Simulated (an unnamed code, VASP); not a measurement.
## Two plane-wave programs on Nb2SiO2

```
CELL_PARAMETERS angstrom
3.27940 0.00000 0.00000
-1.63970 2.84004 0.00000
0.00000 0.00000 14.12770
ATOMIC_POSITIONS crystal
Nb 0.66667 0.33333 0.38118
Nb 0.33333 0.66667 0.61882
Nb 0.66667 0.33333 0.11882
Nb 0.33333 0.66667 0.88118
Si 0.33333 0.66667 0.25000
Si 0.66667 0.33333 0.75000
O 0.33333 0.66667 0.44914
O 0.66667 0.33333 0.55086
O 0.33333 0.66667 0.05086
O 0.66667 0.33333 0.94914
```

Alike in both runs: task single point; functional PBE; k mesh 6 × 6 × 2; occupations gaussian, width 0.1 eV; collinear spin.

|  | VASP | unnamed code |
| --- | --- | --- |
| version | VASP 6.6.1 | unnamed code |
| potentials or method | VASP PAW PBE potentials, release 64 (Nb_sv, Si, O) | scalar-relativistic, plane waves, PAW |
| plane-wave cutoff (eV) | 600 | 420 |
| valence electrons in the cell | 84 | 84 |

```tsv
	VASP	unnamed code	unnamed code less VASP
gap on the k mesh at the Fermi level (eV)	none	none	-
pressure (GPa)	-0.5	-0.2	+0.33
traceless stress, the component that is largest in VASP (GPa)	2.25	2.37	+0.126
rms of the force components (eV/Å)	0.053	0.051	-0.0017
```

Atom by atom the forces differ by 0.003 eV/Å (rms over components). A gap of «none» marks a metal or a gap that the smearing closes. The unnamed code's warnings: no starting moments.

The k mesh is coarse, so the values compare programs but aren't converged.

How long it took:

|  | VASP | unnamed code |
| --- | --- | --- |
| wall time | not given | 9.1 s |
| run on | 1 core | 1 thread |
| processor | Intel Xeon 6975P-C (Granite Rapids) | Intel Xeon Platinum 8488C (Sapphire Rapids) |
| launch command | `mpirun -np 1 vasp_std > vasp.out` | `dft run input.yaml --threads 1 --pin off --max-ram 2560MiB --backend cpu --events-out ev --progress --plain --runs-dir out` |

Each run was timed once on a shared host, so it is rough. A run may also have computed things that aren't shown. The unnamed code was a development build.
